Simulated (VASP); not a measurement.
Here is a VASP 6.6.1 calculation.

File INCAR:

```
SYSTEM = NdMo
PREC = Accurate ; ENCUT = 500
EDIFF = 1E-6 ; ISMEAR = 0
SIGMA = 0.2 ; LREAL = .False.
LASPH = .True. ; NELM = 200
ALGO = Normal ; ISIF = 2
LWAVE = .False. ; LCHARG = .True.
GGA = PE ; LELF = .True.
LVHAR = .True. ; NBANDS = 20
GGA_COMPAT = .False. ; LMAXMIX = 6
```

Contents of KPOINTS:

```
regular mesh
0
Gamma
  6 6 6
  0 0 0
```

Contents of POSCAR:

```
NdMo
1.0
    3.1580542181      0.0000000000      0.0000000000
   -1.5790271090      2.7349551794      0.0000000000
    0.0000000000      0.0000000000      5.2627677425
Nd Mo
1 1
Direct
    0.3333333333      0.6666666667      0.0000000000
    0.6666666667      0.3333333333      0.5000000000
```

Potentials or basis: VASP PAW PBE potentials, release 64 (Nd_3, Mo_sv), 4f in core.

Launch:

```sh
$ cat potpaw_PBE.64/Nd_3/POTCAR potpaw_PBE.64/Mo_sv/POTCAR > POTCAR
$ mpirun -np 1 vasp_std > vasp.out
```

(1) Predict the pressure.

(2) Predict the band gap on the k mesh.

Answers

(1) 0.0 GPa.

(2) zero (an odd number of electrons rules out a gap without spin polarisation).

Caveat: the k points lie up to 0.38 Å⁻¹ apart, too coarse for converged energies and pressures of a metal; spin-orbit coupling is left out, which moves the levels of the heavy elements; the 4f electrons are frozen in the core, so they carry no moment and show no levels.

Cost: the PBE single point behind this (2 atoms in its input) took 18 s of wall time on one MPI rank of Intel Xeon Platinum 8488C (Sapphire Rapids). The host was shared with other jobs.
